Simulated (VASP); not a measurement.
# MgSc (R3m) in VASP: further runs

Runs on MgSc. Level: LDA. Tasks: single point.

Everything below comes from runs of VASP 6.6.1. Logs are shortened: lines on timing, memory, paths and dates and some standing lists are left out, and cuts for length are marked.

### Step 1. The cell of the first run

It takes space group R3m (No. 160, trigonal). The conventional cell has a = 5.086 Å, b = 5.086 Å, c = 6.229 Å, α = 90.00°, β = 90.00°, γ = 120.00°. Within 3.8 Å of Mg (site symmetry 3m) lie 8 Sc at 2.91 to 3.31 Å and 6 Mg at 3.60 Å. Within 3.8 Å of Sc (site symmetry 3m) lie 8 Mg at 2.91 to 3.31 Å and 6 Sc at 3.60 Å.

### Step 2. Single point, LDA (all Sc atoms moved -0.200 Å, as atom 2 along Cartesian [1 1 1])

Input file INCAR:

```
SYSTEM = MgSc
ALGO = Normal
EDIFF = 1E-6
ENCUT = 520
GGA = CA
ISIF = 2
ISMEAR = 0
LASPH = .True.
LCHARG = .True.
LELF = .True.
LREAL = .False.
LVHAR = .True.
LWAVE = .False.
NBANDS = 14
NELM = 100
PREC = Accurate
SIGMA = 0.15
```

Input file KPOINTS:

```
k-points
0
Gamma
  14 14 14
  0 0 0
```

Input file POSCAR:

```
MgSc
1.0
    3.5964512400      0.0000000000      0.0000000000
    0.0000000000      3.5964512400      0.0000000000
    0.0000000000      0.0000000000      3.5964512400
Mg Sc
1 1
Direct
    0.0000000000      0.0000000000      0.0000000000
    0.4678933354      0.4678933354      0.4678933354
```

Potentials or basis: VASP PAW LDA potentials, release 64 (Mg, Sc_sv).

Run with:

```sh
$ cat potpaw_LDA.64/Mg/POTCAR potpaw_LDA.64/Sc_sv/POTCAR > POTCAR
$ mpirun -np 1 vasp_std > vasp.out
```

OUTCAR:

```text
SYSTEM = MgSc
   EDIFF = 1E-6
   ENCUT = 520
   GGA = CA
   ISIF = 2
   ISMEAR = 0
   LASPH = .True.
   LREAL = .False.
   NELM = 100
   PREC = Accurate

 ion  position               nearest neighbor table
   1  0.000  0.000  0.000-   2 2.91   2 3.05   2 3.05   2 3.05   2 3.19   2 3.19   2 3.19   2 3.31

   2  0.468  0.468  0.468-   1 2.91   1 3.05   1 3.05   1 3.05   1 3.19   1 3.19   1 3.19   1 3.31

  LATTYP: Found a simple cubic cell.
 ALAT       =     3.5964512400

  Lattice vectors:

 A1 = (   3.5964512400,   0.0000000000,   0.0000000000)
 A2 = (   0.0000000000,   3.5964512400,   0.0000000000)
 A3 = (   0.0000000000,   0.0000000000,   3.5964512400)

Analysis of symmetry for initial positions (statically):
=====================================================================
 Subroutine PRICEL returns:
 Original cell was already a primitive cell.

 Routine SETGRP: Setting up the symmetry group for a
 simple cubic supercell.

 Subroutine GETGRP returns: Found  6 space group operations
 (whereof  6 operations were pure point group operations)
 out of a pool of 48 trial point group operations.

The static configuration has the point symmetry C_3v.

Analysis of symmetry for dynamics (positions and initial velocities):
=====================================================================
 Subroutine PRICEL returns:
 Original cell was already a primitive cell.

 Routine SETGRP: Setting up the symmetry group for a
 simple cubic supercell.

 Subroutine GETGRP returns: Found  6 space group operations
 (whereof  6 operations were pure point group operations)
 out of a pool of 48 trial point group operations.

The dynamic configuration has the point symmetry C_3v.

 Subroutine INISYM returns: Found  6 space group operations
 (whereof  6 operations are pure point group operations),
 and found     1 'primitive' translations

----------------------------------------------------------------------------------------

                                     Primitive cell

  volume of cell :      46.5182

  direct lattice vectors                    reciprocal lattice vectors
     3.596451240  0.000000000  0.000000000     0.278051872  0.000000000  0.000000000
     0.000000000  3.596451240  0.000000000     0.000000000  0.278051872  0.000000000
     0.000000000  0.000000000  3.596451240     0.000000000  0.000000000  0.278051872

  length of vectors
     3.596451240  3.596451240  3.596451240     0.278051872  0.278051872  0.278051872

  position of ions in fractional coordinates (direct lattice)
     0.000000000  0.000000000  0.000000000
     0.467893335  0.467893335  0.467893335

  ion indices of the primitive-cell ions
   primitive index   ion index
                 1           1
                 2           2

----------------------------------------------------------------------------------------

 KPOINTS: k-points

Automatic generation of k-mesh.
 Grid dimensions read from file:
 generate k-points for:   14   14   14

 Generating k-lattice:

  Cartesian coordinates                     Fractional coordinates (reciprocal lattice)
     0.019860848  0.000000000  0.000000000     0.071428571  0.000000000  0.000000000
     0.000000000  0.019860848  0.000000000     0.000000000  0.071428571  0.000000000
     0.000000000  0.000000000  0.019860848     0.000000000  0.000000000  0.071428571

  Length of vectors
     0.019860848  0.019860848  0.019860848

  Shift w.r.t. Gamma in fractional coordinates (k-lattice)
     0.000000000  0.000000000  0.000000000

 Subroutine IBZKPT returns following result:
 ===========================================

 Found    288 irreducible k-points:

 Following reciprocal coordinates:
            Coordinates               Weight
  0.000000  0.000000  0.000000      1.000000
  0.071429  0.000000  0.000000      6.000000
  0.142857  0.000000  0.000000      6.000000
  0.214286  0.000000  0.000000      6.000000
  0.285714  0.000000  0.000000      6.000000
  0.357143  0.000000  0.000000      6.000000
[... 16 lines left out ...]
 -0.142857  0.142857  0.000000      6.000000
  0.214286  0.142857  0.000000     12.000000
 [... further k-points ...]
   k-points           NKPTS =    288   k-points in BZ     NKDIM =    288   number of bands    NBANDS=     14
   number of dos      NEDOS =    301   number of ions     NIONS =      2
   total plane-waves  NPLWV =  21952
   dimension x,y,z NGX =    28 NGY =   28 NGZ =   28
   dimension x,y,z NGXF=    56 NGYF=   56 NGZF=   56
   ions per type =               1   1
   NGX,Y,Z   is equivalent  to a cutoff of  12.94, 12.94, 12.94 a.u.
   NGXF,Y,Z  is equivalent  to a cutoff of  25.89, 25.89, 25.89 a.u.
 SYSTEM =  MgSc
   PREC   = accura    normal or accurate (medium, high low for compatibility)
   ISTART =      0    job   : 0-new  1-cont  2-samecut
   ICHARG =      2    charge: 1-file 2-atom 10-const
   ISPIN  =      1    spin polarized calculation?
   LNONCOLLINEAR =      F non collinear calculations
   LSORBIT =      F    spin-orbit coupling
   LASPH  =      T    aspherical Exc in radial PAW
   ENCUT  =  520.0 eV  38.22 Ry    6.18 a.u.   6.69  6.69  6.69*2*pi/ulx,y,z
   NELM   =    100;   NELMIN=  2; NELMDL= -5     # of ELM steps
   EDIFF  = 0.1E-05   stopping-criterion for ELM
   LREAL  =      F    real-space projection
   EDIFFG = 0.1E-04   stopping-criterion for IOM
   NSW    =      0    number of steps for IOM
   IBRION =     -1    ionic relax: 0-MD 1-quasi-New 2-CG
   NFREE  =      0    steps in history (QN), initial steepest desc. (CG)
   ISIF   =      2    stress and relaxation
   ISYM   =      2    0-nonsym 1-usesym 2-fastsym
   POTIM  = 0.5000    time-step for ionic-motion
   TEBEG  =    0.0;   TEEND  =   0.0 temperature during run
   PSTRESS=    0.0 pullay stress
   NELECT =      13.0000    total number of electrons
   NUPDOWN=      -1.0000    fix difference up-down
   EMIN   =  10.00;   EMAX   =-10.00  energy-range for DOS
   EFERMI =   0.00;   METHOD = LEGACY
   ISMEAR =     0;   SIGMA  =   0.15  broadening in eV -4-tet -1-fermi 0-gaus
   EFERMI_NEDOS =   21; number of points for ismear=-14 and -15
   IALGO  =     38    algorithm
   IMIX   =      4    mixing-type and parameters
     AMIX     =   0.40;   BMIX     =  1.00
     AMIX_MAG =   1.60;   BMIX_MAG =  1.00
  volume/ion in A,a.u.               =      23.26       156.96
  Fermi-wavevector in a.u.,A,eV,Ry     =   1.070324  2.022618 15.586734  1.145593
  Thomas-Fermi vector in A             =   2.206030
   LORBIT       =      0    0 simple, 1 ext, 2 COOP (PROOUT), +10 PAW based schemes
   GGA     = CA    functional components
   LHFCALC =     F    Hartree Fock is set to
   AEXX    =    0.0000 exact exchange contribution
   IVDW    =     0    specifies the selected vdW correction
   LEPSILON=     F    determine dielectric tensor
   LRPA    =     F    only Hartree local field effects (RPA)
 non-spin polarized calculation
 Gauss-broadening in eV      SIGMA  =   0.15
  energy-cutoff  :      520.00
  volume of cell :       46.52
 maximum number of plane-waves:      1273
   NGX = 13   NGY = 13   NGZ = 13

 number of electron      12.9999999 magnetization

 Free energy of the ion-electron system (eV)
  ---------------------------------------------------
  ext. energy  EPLUGINS =         0.00000000
  ---------------------------------------------------
  free energy    TOTEN  =        -8.58459689 eV

  energy without entropy =       -8.55482598  energy(sigma->0) =       -8.56971143

 E-fermi :   2.9218     XC(G=0):  -9.5343

 val. band max:        2.8994350324   @ k =   0.5000   0.5000   0.1429
 cond. band min:       2.9233186590   @ k =   0.2857   0.2143   0.0000
 fundamental gap:      0.0238836266
 Fermi energy:         2.9218299230

 k-point     1 :       0.0000    0.0000    0.0000
  band No.  band energies     occupation
      1     -46.2436      2.00000
      2     -25.1741      2.00000
      3     -25.1699      2.00000
      4     -25.1699      2.00000
      5      -2.9910      2.00000
      6       2.7891      1.78936
      7       2.7891      1.78936
      8       5.2304      0.00000
      9       5.2656      0.00000
     10       5.2656      0.00000
     11       8.1153      0.00000
     12       8.1153      0.00000
     13       8.1571      0.00000
     14      11.4465      0.00000

 k-point     2 :       0.0714    0.0000    0.0000
  band No.  band energies     occupation
      1     -46.2433      2.00000
      2     -25.1765      2.00000
      3     -25.1714      2.00000
      4     -25.1695      2.00000
      5      -2.9259      2.00000
      6       2.7721      1.84199
      7       2.8140      1.69089
      8       5.1581      0.00000
      9       5.1839      0.00000
     10       5.2649      0.00000
     11       7.7582      0.00000
     12       8.2468      0.00000
     13       8.2910      0.00000
     14      11.3729      0.00000

 k-point     3 :       0.1429    0.0000    0.0000
  band No.  band energies     occupation
      1     -46.2424      2.00000
      2     -25.1880      2.00000
      3     -25.1711      2.00000
      4     -25.1685      2.00000
      5      -2.7323      2.00000
      6       2.6903      1.97092
      7       2.8855      1.26815
      8       4.9627      0.00000
      9       4.9818      0.00000
     10       5.2806      0.00000
     11       7.0708      0.00000
     12       8.5996      0.00000
     13       8.6370      0.00000
     14      11.1630      0.00000

 k-point     4 :       0.2143    0.0000    0.0000
  band No.  band energies     occupation
      1     -46.2412      2.00000
      2     -25.2053      2.00000
      3     -25.1697      2.00000
      4     -25.1671      2.00000
      5      -2.4149      2.00000
      6       2.4613      1.99999
      7       2.9938      0.49717
      8       4.7227      0.00000
      9       4.7366      0.00000
     10       5.3056      0.00000
     11       6.4766      0.00000
     12       9.0989      0.00000
     13       9.1275      0.00000
     14      10.8515      0.00000

 k-point     5 :       0.2857    0.0000    0.0000
  band No.  band energies     occupation
      1     -46.2398      2.00000
      2     -25.2245      2.00000
      3     -25.1681      2.00000
      4     -25.1654      2.00000
      5      -1.9815      2.00000
      6       2.0130      2.00000
      7       3.1220      0.05919
      8       4.4951      0.00000
      9       4.5060      0.00000
     10       5.3338      0.00000
     11       6.1526      0.00000
[... 276 lines left out ...]
 k-point    22 :       0.1429    0.1429    0.0000
  band No.  band energies     occupation
      1     -46.2412      2.00000
      2     -25.1884      2.00000
      3     -25.1842      2.00000
      4     -25.1684      2.00000
      5      -2.4780      2.00000
      6       2.7578      1.87790
      7       2.8555      1.46808
      8       4.6236      0.00000
      9       4.9216      0.00000
     10       5.1086      0.00000
     11       7.3548      0.00000
     12       7.6181      0.00000
     13       9.0743      0.00000
     14      11.3536      0.00000

 k-point    23 :      -0.1429    0.1429    0.0000
  band No.  band energies     occupation
      1     -46.2412      2.00000
      2     -25.1873      2.00000
      3     -25.1854      2.00000
      4     -25.1683      2.00000
      5      -2.4784      2.00000
      6       2.7594      1.87433
      7       2.8536      1.47966
      8       4.6293      0.00000
      9       4.9358      0.00000
     10       5.0921      0.00000
     11       7.2946      0.00000
     12       7.6726      0.00000
     13       9.0752      0.00000
     14      11.3504      0.00000

 k-point    24 :       0.2143    0.1429    0.0000
  band No.  band energies     occupation
      1     -46.2400      2.00000
      2     -25.2039      2.00000
      3     -25.1845      2.00000
      4     -25.1669      2.00000
      5      -2.1665      2.00000
      6       2.5896      1.99827
      7       2.9386      0.87430
      8       4.3741      0.00000
      9       4.7449      0.00000
     10       5.0907      0.00000
     11       6.7938      0.00000
     12       7.9154      0.00000
     13       9.5465      0.00000
     14      11.1801      0.00000

 [... further k-points ...]

------------------------ aborting loop because EDIFF is reached ----------------------------------------

  FORCE on cell =-STRESS in cart. coord.  units (eV):
  Direction    XX          YY          ZZ          XY          YZ          ZX
  --------------------------------------------------------------------------------------
  -------------------------------------------------------------------------------------
  Total       -0.8959570     -0.8959570     -0.8959570      0.1107491      0.1107491      0.1107491
  in kB      -30.8585296    -30.8585296    -30.8585296      3.8144189      3.8144189      3.8144189
  external PRESSURE =     -30.8585296 kB  Pullay stress =       0.0000000 kB

 VOLUME and BASIS-vectors are now :
 -----------------------------------------------------------------------------
  energy-cutoff  :      520.00
  volume of cell :       46.52
      direct lattice vectors                 reciprocal lattice vectors
     3.596451240  0.000000000  0.000000000     0.278051872  0.000000000  0.000000000
     0.000000000  3.596451240  0.000000000     0.000000000  0.278051872  0.000000000
     0.000000000  0.000000000  3.596451240     0.000000000  0.000000000  0.278051872

 POSITION                                       TOTAL-FORCE (eV/Angst)
 -----------------------------------------------------------------------------------
      0.00000      0.00000      0.00000        -0.422363     -0.422363     -0.422363
      1.68276      1.68276      1.68276         0.422363      0.422363      0.422363
 -----------------------------------------------------------------------------------
    total drift:                                0.000129      0.000129      0.000129

  FREE ENERGIE OF THE ION-ELECTRON SYSTEM (eV)
  ---------------------------------------------------
  free  energy   TOTEN  =        -8.5845968850 eV

  energy  without entropy=       -8.5548259751  energy(sigma->0) =       -8.56971143
```

Run time: 1.9 min. Hardware: 1 thread of Intel Xeon Platinum 8488C (Sapphire Rapids), shared host; peak memory 0.31 GiB.

Results:

```yaml
Free_energy: -8.5846 eV
Pressure: -3.1 GPa
Largest_force: 0.732 eV/Å
Band_gap_on_the_k_mesh: zero (an odd number of electrons rules out a gap without spin polarisation)
```

Forces in eV/Å, atoms in the order of the input:
```
Mg  -0.422 -0.422 -0.422
Sc   0.422  0.422  0.422
```

Stress tensor (GPa, compression positive):
```
-3.09  0.38  0.38
 0.38 -3.09  0.38
 0.38  0.38 -3.09
```

Levels at points of the mesh, in eV from the Fermi level:
| k point | band 4 | band 5 | band 6 | band 7 | band 8 | band 9 | band 10 | band 11 |
| --- | --- | --- | --- | --- | --- | --- | --- | --- |
| (0.00, 0.00, 0.00) | -28.09 | -5.91 | -0.13 | -0.13 | 2.31 | 2.34 | 2.34 | 5.19 |
| (0.50, 0.00, 0.00) | -28.08 | -3.11 | -2.94 | 0.45 | 1.24 | 1.25 | 2.46 | 3.21 |
| (0.50, 0.50, 0.00) | -28.08 | -2.16 | -0.49 | -0.25 | -0.16 | 1.54 | 1.56 | 3.02 |
| (0.50, 0.50, 0.50) | -28.16 | -0.96 | -0.95 | -0.95 | 2.99 | 3.01 | 3.01 | 3.07 |

Caveat: the cell differs from its parent crystal (all Sc atoms moved -0.200 Å, as atom 2 along Cartesian [1 1 1]); the cell stands under tension.

### Step 3. Single point, LDA (all Sc atoms moved +0.150 Å, as atom 2 along Cartesian [1 1 1])

Input file INCAR:

```
PREC = Accurate
ENCUT = 520
EDIFF = 1E-7
ISMEAR = 0
SIGMA = 0.15
LREAL = False
LASPH = True
NELM = 100
ALGO = Normal
ISIF = 2
LWAVE = False
LCHARG = True
LELF = True
LVHAR = True
NBANDS = 14
```

Input file KPOINTS:

```
regular mesh
0
Gamma
  14 14 14
```

Changes to POSCAR since step 2:

```diff
@@ -9,2 +9,2 @@
     0.0000000000      0.0000000000      0.0000000000
-    0.4678933354      0.4678933354      0.4678933354
+    0.5240799985      0.5240799985      0.5240799985
```

Potentials or basis: VASP PAW LDA potentials, release 64 (Mg, Sc_sv).

Run with:

```sh
$ cat potpaw_LDA.64/Mg/POTCAR potpaw_LDA.64/Sc_sv/POTCAR > POTCAR
$ mpirun -np 1 vasp_std > vasp.out
```

Run time: 2.1 min. Hardware: 1 thread of Intel Xeon Platinum 8488C (Sapphire Rapids), shared host; peak memory 0.3 GiB.

The run converged. Its results:

```yaml
Free_energy: -8.6163 eV
Pressure: -3.3 GPa
Largest_force: 0.540 eV/Å
Band_gap_on_the_k_mesh: zero (an odd number of electrons rules out a gap without spin polarisation)
```

Forces in eV/Å, atoms in the order of the input:
```
Mg   0.312  0.312  0.312
Sc  -0.312 -0.312 -0.312
```

Stress tensor (GPa, compression positive):
```
-3.32  0.21  0.21
 0.21 -3.32  0.21
 0.21  0.21 -3.32
```

Levels at points of the mesh, in eV from the Fermi level:
```
           k point  band 3  band 4  band 5  band 6  band 7  band 8  band 9  band 10  band 11  band 12
(0.00, 0.00, 0.00)  -28.10  -28.10   -5.92   -0.13   -0.13    2.32    2.34     2.34     5.18     5.18
(0.50, 0.00, 0.00)  -28.09  -28.09   -3.10   -2.97    0.45    1.24    1.24     2.46     3.21     6.93
(0.50, 0.50, 0.00)  -28.17  -28.09   -2.17   -0.47   -0.25   -0.19    1.54     1.55     3.02     4.21
(0.50, 0.50, 0.50)  -28.17  -28.17   -0.96   -0.96   -0.96    3.00    3.01     3.01     3.07     3.07
```

Caveat: the cell differs from its parent crystal (all Sc atoms moved +0.150 Å, as atom 2 along Cartesian [1 1 1]); the cell stands under tension.

(Part 1 of 2 ends here.)

The gap in the log of VASP goes by the Fermi energy; the results here count the filled bands.